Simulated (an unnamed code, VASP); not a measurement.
**One calculation of La3YO2, two programs**

The input INCAR:

```
  ALGO = Normal
  EDIFF = 1E-6
  EDIFFG = -0.01
  ENCUT = 600
  GGA = PE
  IBRION = 2
  ISIF = 3
  ISMEAR = 0
  LASPH = True
  LCHARG = False
  LREAL = False
  LWAVE = False
  NELM = 80
  NSW = 100
  PREC = Accurate
  SIGMA = 0.1
```

Contents of KPOINTS:

```
k-points
0
Gamma
  6 6 6
```

Contents of POSCAR:

```
La3YO2
1.0
    3.8948999654      2.2487215435      3.1335367459
   -3.8948999654      2.2487215435      3.1335367459
    0.0000000000     -4.4974430870      3.1335367459
La Y O
3 1 2
Direct
    0.0000000000      0.0000000000      0.5000000000
    0.5000000000      0.0000000000      0.0000000000
    0.0000000000      0.5000000000      0.0000000000
    0.5000000000      0.5000000000      0.5000000000
    0.7372975190      0.7372975190      0.7372975190
    0.2627024810      0.2627024810      0.2627024810
```

Input for the unnamed code:

```yaml
crystal:
  lattice:
    - [3.8948999654, 2.2487215435, 3.1335367459]
    - [-3.8948999654, 2.2487215435, 3.1335367459]
    - [0.0, -4.497443087, 3.1335367459]
  atoms:
    - { symbol: La, position: [0.0, 0.0, 0.5] }
    - { symbol: La, position: [0.5, 0.0, 0.0] }
    - { symbol: La, position: [0.0, 0.5, 0.0] }
    - { symbol: "Y", position: [0.5, 0.5, 0.5] }
    - { symbol: O, position: [0.737297519, 0.737297519, 0.737297519] }
    - { symbol: O, position: [0.262702481, 0.262702481, 0.262702481] }
basis:
  ecutwfc: 420
kpoints:
  mp_grid: { grid: [6, 6, 6] }
hamiltonian:
  xc: pbe
scf:
  occupations: { method: gaussian, width: 0.1 }
output:
  forces: true
  stress: true
  eigenvalues: true
relax:
  adjacent_minimum: "off"
  f_tol: 0.01
  max_steps: 80
  cell: { stress_tol: 0.05 }
```

Alike in both runs: task relaxation of cell and atoms; functional PBE; k mesh 6 × 6 × 6; occupations gaussian, width 0.1 eV; no spin polarisation.

|  | VASP | unnamed code |
| --- | --- | --- |
| version | VASP 6.6.1 | unnamed code |
| potentials or method | VASP PAW PBE potentials, release 64 (La, Y_sv, O) | scalar-relativistic, plane waves, PAW |
| plane-wave cutoff (eV) | 600 | 420 |
| valence electrons in the cell | 56 | 56 |

|  | VASP | unnamed code | unnamed code less VASP |
| --- | --- | --- | --- |
| gap on the k mesh at the Fermi level, each at its own relaxed structure (eV) | none | none | - |
| relaxed volume (Å³/atom) | 27.36 | 27.41 | +0.050 |
| relaxed length of the cell vector where the two differ most in proportion (Å) | 5.477 | 5.480 | +0.0034 |

A gap of «none» marks a metal or a gap that the smearing closes.

Spin-orbit coupling is off throughout.

How long it took:

|  | unnamed code | VASP |
| --- | --- | --- |
| wall time | 18 s | not given |
| run on | 1 thread | 1 core |
| processor | AMD EPYC 9R45 (Zen 5) | Intel Xeon 6975P-C (Granite Rapids) |
| launch command | `dft run input.yaml --threads 1 --pin off --max-ram 2560MiB --backend cpu --events-out ev --progress --plain --runs-dir out` | `mpirun -np 1 vasp_std > vasp.out` |

Each run was timed once on a shared host, so it is rough. The unnamed code's time covers its whole relaxation, of 4 steps. The unnamed code was a development build.
